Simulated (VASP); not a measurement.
# Pd (Fm-3m) in VASP: relaxation of cell and atoms with LDA

Aim: the relaxation of cell and atoms of Pd with LDA.

Program: VASP 6.6.1. These are calculated values, not measurements. Logs are shortened: lines on timing, memory, paths and dates and some standing lists are left out, and cuts for length are marked.

## Step 1: The cell of the first run

Symmetry: Fm-3m, No. 225, cubic system. Conventional cell: a = 3.839 Å, b = 3.839 Å, c = 3.839 Å, α = 90.00°, β = 90.00°, γ = 90.00°. Within 3.6 Å of Pd (site symmetry m-3m) lie 12 Pd at 2.71 Å.

## Step 2: Relaxation of cell and atoms, LDA

Input file INCAR:

```
SYSTEM = Pd
  PREC = Accurate
  ENCUT = 500
  EDIFF = 1E-7
  ISMEAR = -1
  SIGMA = 0.15
  LREAL = .FALSE.
  LASPH = .TRUE.
  NELM = 120
  ALGO = Normal
  ISIF = 3
  LWAVE = .FALSE.
  LCHARG = .FALSE.
  IBRION = 2
  NSW = 80
  EDIFFG = -0.001
  GGA_COMPAT = .FALSE.
  NELMIN = 4
```

Input file KPOINTS:

```
regular mesh
0
G
  20 20 20
  0 0 0
```

Input file POSCAR:

```
Pd
1.0
    0.0000000000      1.9194748986      1.9194748986
    1.9194748986      0.0000000000      1.9194748986
    1.9194748986      1.9194748986      0.0000000000
Pd
1
Direct
    0.0000000000      0.0000000000      0.0000000000
```

Potentials or basis: VASP PAW LDA potentials, release 64 (Pd).

Command:

```bash
cat potpaw_LDA.64/Pd/POTCAR > POTCAR
mpirun -np 1 vasp_std > vasp.out
```

OUTCAR:

```text
SYSTEM = Pd
   PREC = Accurate
   ENCUT = 500
   EDIFF = 1E-7
   ISMEAR = -1
   LREAL = .FALSE.
   LASPH = .TRUE.
   NELM = 120
   ISIF = 3
   IBRION = 2
   NSW = 80
   EDIFFG = -0.001
   NELMIN = 4

 ion  position               nearest neighbor table
   1  0.000  0.000  0.000-

  LATTYP: Found a face centered cubic cell.
 ALAT       =     3.8389497972

  Lattice vectors:

 A1 = (   0.0000000000,   1.9194748986,   1.9194748986)
 A2 = (   1.9194748986,   0.0000000000,   1.9194748986)
 A3 = (   1.9194748986,   1.9194748986,   0.0000000000)

Analysis of symmetry for initial positions (statically):
=====================================================================
 Subroutine PRICEL returns:
 Original cell was already a primitive cell.

 Routine SETGRP: Setting up the symmetry group for a
 face centered cubic supercell.

 Subroutine GETGRP returns: Found 48 space group operations
 (whereof 48 operations were pure point group operations)
 out of a pool of 48 trial point group operations.

The static configuration has the point symmetry O_h .

Analysis of symmetry for dynamics (positions and initial velocities):
=====================================================================
 Subroutine PRICEL returns:
 Original cell was already a primitive cell.

 Routine SETGRP: Setting up the symmetry group for a
 face centered cubic supercell.

 Subroutine GETGRP returns: Found 48 space group operations
 (whereof 48 operations were pure point group operations)
 out of a pool of 48 trial point group operations.

The dynamic configuration has the point symmetry O_h .

 Subroutine INISYM returns: Found 48 space group operations
 (whereof 48 operations are pure point group operations),
 and found     1 'primitive' translations

----------------------------------------------------------------------------------------

                                     Primitive cell

  volume of cell :      14.1442

  direct lattice vectors                    reciprocal lattice vectors
     0.000000000  1.919474899  1.919474899    -0.260487908  0.260487908  0.260487908
     1.919474899  0.000000000  1.919474899     0.260487908 -0.260487908  0.260487908
     1.919474899  1.919474899  0.000000000     0.260487908  0.260487908 -0.260487908

  length of vectors
     2.714547434  2.714547434  2.714547434     0.451178291  0.451178291  0.451178291

  position of ions in fractional coordinates (direct lattice)
     0.000000000  0.000000000  0.000000000

  ion indices of the primitive-cell ions
   primitive index   ion index
                 1           1

----------------------------------------------------------------------------------------

 KPOINTS: regular mesh

Automatic generation of k-mesh.
 Grid dimensions read from file:
 generate k-points for:   20   20   20

 Generating k-lattice:

  Cartesian coordinates                     Fractional coordinates (reciprocal lattice)
    -0.013024395  0.013024395  0.013024395     0.050000000  0.000000000  0.000000000
     0.013024395 -0.013024395  0.013024395     0.000000000  0.050000000  0.000000000
     0.013024395  0.013024395 -0.013024395     0.000000000  0.000000000  0.050000000

  Length of vectors
     0.022558915  0.022558915  0.022558915

  Shift w.r.t. Gamma in fractional coordinates (k-lattice)
     0.000000000  0.000000000  0.000000000

 Subroutine IBZKPT returns following result:
 ===========================================

 Found    256 irreducible k-points:

 Following reciprocal coordinates:
            Coordinates               Weight
  0.000000  0.000000  0.000000      1.000000
  0.050000  0.000000  0.000000      8.000000
  0.100000  0.000000  0.000000      8.000000
  0.150000  0.000000  0.000000      8.000000
  0.200000  0.000000  0.000000      8.000000
  0.250000  0.000000  0.000000      8.000000
[... 16 lines left out ...]
 -0.400000  0.050000  0.000000     24.000000
 -0.350000  0.050000  0.000000     24.000000
 [... further k-points ...]
   k-points           NKPTS =    256   k-points in BZ     NKDIM =    256   number of bands    NBANDS=      9
   number of dos      NEDOS =    301   number of ions     NIONS =      1
   total plane-waves  NPLWV =   8000
   dimension x,y,z NGX =    20 NGY =   20 NGZ =   20
   dimension x,y,z NGXF=    40 NGYF=   40 NGZF=   40
   ions per type =               1
   NGX,Y,Z   is equivalent  to a cutoff of  12.25, 12.25, 12.25 a.u.
   NGXF,Y,Z  is equivalent  to a cutoff of  24.50, 24.50, 24.50 a.u.
 SYSTEM =  Pd
   PREC   = accura    normal or accurate (medium, high low for compatibility)
   ISTART =      0    job   : 0-new  1-cont  2-samecut
   ICHARG =      2    charge: 1-file 2-atom 10-const
   ISPIN  =      1    spin polarized calculation?
   LNONCOLLINEAR =      F non collinear calculations
   LSORBIT =      F    spin-orbit coupling
   LASPH  =      T    aspherical Exc in radial PAW
   ENCUT  =  500.0 eV  36.75 Ry    6.06 a.u.   4.95  4.95  4.95*2*pi/ulx,y,z
   NELM   =    120;   NELMIN=  4; NELMDL= -5     # of ELM steps
   EDIFF  = 0.1E-06   stopping-criterion for ELM
   LREAL  =      F    real-space projection
   EDIFFG = -.1E-02   stopping-criterion for IOM
   NSW    =     80    number of steps for IOM
   IBRION =      2    ionic relax: 0-MD 1-quasi-New 2-CG
   NFREE  =      1    steps in history (QN), initial steepest desc. (CG)
   ISIF   =      3    stress and relaxation
   ISYM   =      2    0-nonsym 1-usesym 2-fastsym
   POTIM  = 0.5000    time-step for ionic-motion
   TEBEG  =    0.0;   TEEND  =   0.0 temperature during run
   PSTRESS=    0.0 pullay stress
   NELECT =      10.0000    total number of electrons
   NUPDOWN=      -1.0000    fix difference up-down
   EMIN   =  10.00;   EMAX   =-10.00  energy-range for DOS
   EFERMI =   0.00;   METHOD = LEGACY
   ISMEAR =    -1;   SIGMA  =   0.15  broadening in eV -4-tet -1-fermi 0-gaus
   EFERMI_NEDOS =   21; number of points for ismear=-14 and -15
   IALGO  =     38    algorithm
   IMIX   =      4    mixing-type and parameters
     AMIX     =   0.40;   BMIX     =  1.00
     AMIX_MAG =   1.60;   BMIX_MAG =  1.00
  volume/ion in A,a.u.               =      14.14        95.45
  Fermi-wavevector in a.u.,A,eV,Ry     =   1.458419  2.756013 28.939412  2.126987
  Thomas-Fermi vector in A             =   2.575106
   LORBIT       =      0    0 simple, 1 ext, 2 COOP (PROOUT), +10 PAW based schemes
   GGA     = CA    functional components
   LHFCALC =     F    Hartree Fock is set to
   AEXX    =    0.0000 exact exchange contribution
   IVDW    =     0    specifies the selected vdW correction
   LEPSILON=     F    determine dielectric tensor
   LRPA    =     F    only Hartree local field effects (RPA)
 conjugate gradient relaxation of ions
 non-spin polarized calculation
  energy-cutoff  :      500.00
  volume of cell :       14.14
 maximum number of plane-waves:       370
   NGX =  9   NGY =  9   NGZ =  9

--------------------------------------- Ionic step        1  -------------------------------------------

 number of electron      10.0000005 magnetization

 Free energy of the ion-electron system (eV)
  ---------------------------------------------------
  ext. energy  EPLUGINS =         0.00000000
  ---------------------------------------------------
  free energy    TOTEN  =        -6.56355839 eV

  energy without entropy =       -6.44665157  energy(sigma->0) =       -6.50510498

------------------------ aborting loop because EDIFF is reached ----------------------------------------

  FORCE on cell =-STRESS in cart. coord.  units (eV):
  Direction    XX          YY          ZZ          XY          YZ          ZX
  --------------------------------------------------------------------------------------
  -------------------------------------------------------------------------------------
  Total        0.0982445      0.0982445      0.0982445      0.0000000      0.0000000      0.0000000
  in kB       11.1286217     11.1286217     11.1286217      0.0000000      0.0000000      0.0000000
  external PRESSURE =      11.1286217 kB  Pullay stress =       0.0000000 kB
[... 55 lines left out ...]
  energy  without entropy=       -6.4445695808  energy(sigma->0) =       -6.50376987

--------------------------------------- Ionic step        3  -------------------------------------------

 number of electron      10.0000005 magnetization

 Free energy of the ion-electron system (eV)
  ---------------------------------------------------
  ext. energy  EPLUGINS =         0.00000000
  ---------------------------------------------------
  free energy    TOTEN  =        -6.56380159 eV

  energy without entropy =       -6.44637102  energy(sigma->0) =       -6.50508631

 E-fermi :  10.2930     XC(G=0): -13.7450

 val. band max:       10.2888620333   @ k =   0.5000   0.2000   0.0000
 cond. band min:      10.2960016541   @ k =   0.5000   0.4500   0.0000
 fundamental gap:      0.0071396208
 Fermi energy:        10.2929573530

 k-point     1 :       0.0000    0.0000    0.0000
  band No.  band energies     occupation
      1       2.7112      2.00000
      2       7.1948      2.00000
      3       7.1948      2.00000
      4       7.1948      2.00000
      5       8.9369      1.99976
      6       8.9369      1.99976
      7      27.3808      0.00000
      8      32.3089      0.00000
      9      32.3089      0.00000
[... 265 lines left out ...]
 k-point    24 :      -0.3500    0.0500    0.0000
  band No.  band energies     occupation
      1       4.7577      2.00000
      2       7.2657      2.00000
      3       7.3360      2.00000
      4       8.6588      1.99996
      5       9.6115      1.97895
      6      10.3232      0.89968
      7      20.7960      0.00000
      8      27.4655      0.00000
      9      31.6222      0.00000

 [... further k-points ...]

------------------------ aborting loop because EDIFF is reached ----------------------------------------

  FORCE on cell =-STRESS in cart. coord.  units (eV):
  Direction    XX          YY          ZZ          XY          YZ          ZX
  --------------------------------------------------------------------------------------
  -------------------------------------------------------------------------------------
  Total       -0.0002786     -0.0002786     -0.0002786      0.0000000      0.0000000      0.0000000
  in kB       -0.0313977     -0.0313977     -0.0313977      0.0000000      0.0000000      0.0000000
  external PRESSURE =      -0.0313977 kB  Pullay stress =       0.0000000 kB
[... 16 lines left out ...]
  FREE ENERGIE OF THE ION-ELECTRON SYSTEM (eV)
  ---------------------------------------------------
  free  energy   TOTEN  =        -6.5638015941 eV

  energy  without entropy=       -6.4463710247  energy(sigma->0) =       -6.50508631

 reached required accuracy - stopping structural energy minimisation
```

It took 52 s on 1 thread of Intel Xeon (Emerald Rapids), shared host; peak memory 0.15 GiB.

Results:

| Quantity | Value |
| --- | --- |
| Free energy | -6.5638 eV |
| Relaxed volume | 14.21 Å³/atom |
| Relaxed cell | a = 2.719 Å, b = 2.719 Å, c = 2.719 Å, α = 60.00°, β = 60.00°, γ = 60.00° |
| Space group after relaxing (to 0.1 Å) | Fm-3m (No. 225) |
| Energy gained by relaxing | 0.2 meV/atom |
| Ionic steps | 3 |
| Pressure after relaxing | 0.0 GPa |
| Band gap on the k mesh | zero (bands 5 and 6 overlap by 1.70 eV) |

Step by step:
```
step  energy change (eV)  largest force (eV/Å)  pressure (GPa)  volume (Å³)
   1              0.0000                0.0000            1.11        14.14
   2              0.0006                0.0000           -2.00        14.35
   3             -0.0002                0.0000            0.00        14.21
```

Final structure:
```xyz
1
Lattice="0.0000 1.9227 1.9227 1.9227 0.0000 1.9227 1.9227 1.9227 0.0000" Properties=species:S:1:pos:R:3 pbc="T T T"
Pd    0.0000    0.0000    0.0000
```

Levels at points of the mesh, in eV from the Fermi level:
| k point | band 3 | band 4 | band 5 | band 6 | band 7 | band 8 |
| --- | --- | --- | --- | --- | --- | --- |
| (0.00, 0.00, 0.00) | -3.10 | -3.10 | -1.36 | -1.36 | 17.09 | 22.02 |
| (0.50, 0.00, 0.00) | -3.14 | -0.07 | -0.07 | 0.81 | 7.50 | 16.47 |
| (0.50, 0.50, 0.00) | -0.09 | 0.27 | 0.27 | 3.20 | 11.05 | 13.21 |
